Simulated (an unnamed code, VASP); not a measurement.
# One calculation of Be2Tl, two programs

File INCAR:

```
PREC     = Accurate       # precision mode
ENCUT    = 600            # plane-wave cutoff, eV
EDIFF    = 1E-6           # SCF threshold, eV
ISMEAR   = 0              # smearing method
SIGMA    = 0.1            # smearing width, eV
LREAL    = False          # projectors in reciprocal space
LASPH    = True           # aspherical terms in the spheres
NELM     = 60             # most SCF steps
ALGO     = Normal         # electronic algorithm
ISIF     = 3              # what is computed and relaxed
LWAVE    = False          # write WAVECAR
LCHARG   = False          # write CHGCAR
GGA      = PE             # functional
IBRION   = 2              # ionic algorithm
NSW      = 90             # ionic steps
EDIFFG   = -0.04          # ionic threshold
```

The input KPOINTS:

```
regular mesh
0
Gamma
  4 4 6
```

The input POSCAR:

```
Be2Tl
1.0
    4.4292423879      0.0000000000      0.0000000000
    0.0000000000      5.4058561529      0.0000000000
    0.0000000000      0.0000000000      3.3746988306
Be Tl
4 2
Direct
    0.2004000000      0.3787000000      0.0000000000
    0.7996000000      0.6213000000      0.0000000000
    0.7004000000      0.1213000000      0.5000000000
    0.2996000000      0.8787000000      0.5000000000
    0.0000000000      0.0000000000      0.0000000000
    0.5000000000      0.5000000000      0.5000000000
```

Input for the unnamed code:

```yaml
crystal:
  lattice:
    - [4.4292423879, 0.0, 0.0]
    - [0.0, 5.4058561529, 0.0]
    - [0.0, 0.0, 3.3746988306]
  atoms:
    - { symbol: Be, position: [0.2004, 0.3787, 0.0] }
    - { symbol: Be, position: [0.7996, 0.6213, 0.0] }
    - { symbol: Be, position: [0.7004, 0.1213, 0.5] }
    - { symbol: Be, position: [0.2996, 0.8787, 0.5] }
    - { symbol: Tl, position: [0.0, 0.0, 0.0] }
    - { symbol: Tl, position: [0.5, 0.5, 0.5] }
basis:
  ecutwfc: 420
kpoints:
  mp_grid: { grid: [4, 4, 6] }
hamiltonian:
  xc: pbe
scf:
  occupations: { method: gaussian, width: 0.1 }
  lower_state_search: "off"
output:
  forces: true
  stress: true
  eigenvalues: true
relax:
  adjacent_minimum: "off"
  f_tol: 0.04
  max_steps: 70
  cell: { stress_tol: 0.4 }
```

Alike in both runs: task relaxation of cell and atoms; functional PBE; k mesh 4 × 4 × 6; occupations gaussian, width 0.1 eV; no spin polarisation.

|  | VASP | unnamed code |
| --- | --- | --- |
| version | VASP 6.6.1 | unnamed code |
| potentials or method | VASP PAW PBE potentials, release 64 (Be, Tl_d), cutoff 600 eV | scalar-relativistic, plane waves, PAW |
| valence electrons in the cell | 34 | 34 |

```tsv
	VASP	unnamed code	unnamed code less VASP
gap on the k mesh at the Fermi level, each at its own relaxed structure (eV)	none	none	-
relaxed volume (Å³/atom)	16.64	16.09	-0.551
relaxed cell length with the largest relative difference (Å)	4.822	5.546	+0.7240
```

A gap of «none» marks a metal or a gap that the smearing closes. One of these differences is far larger than is usual between the two programs; its cause wasn't traced.

Spin-orbit coupling is off throughout. Noted on VASP's run: the volume moved by over 15 %.

Time and hardware:

|  | unnamed code | VASP |
| --- | --- | --- |
| wall time | 79 s | not given |
| run on | 1 thread | 1 core |
| processor | Arm Neoverse V2 | Intel Xeon 6975P-C (Granite Rapids) |
| launch command | `dft run input.yaml --threads 1 --pin off --max-ram 2560MiB --backend cpu --events-out ev --progress --plain --runs-dir out` | `mpirun -np 1 vasp_std > vasp.out` |

Each time is that of a single run on a shared host, so it is rough. The unnamed code's time covers its whole relaxation, of 20 steps. The unnamed code was a development build. These times show the scale of the cost.
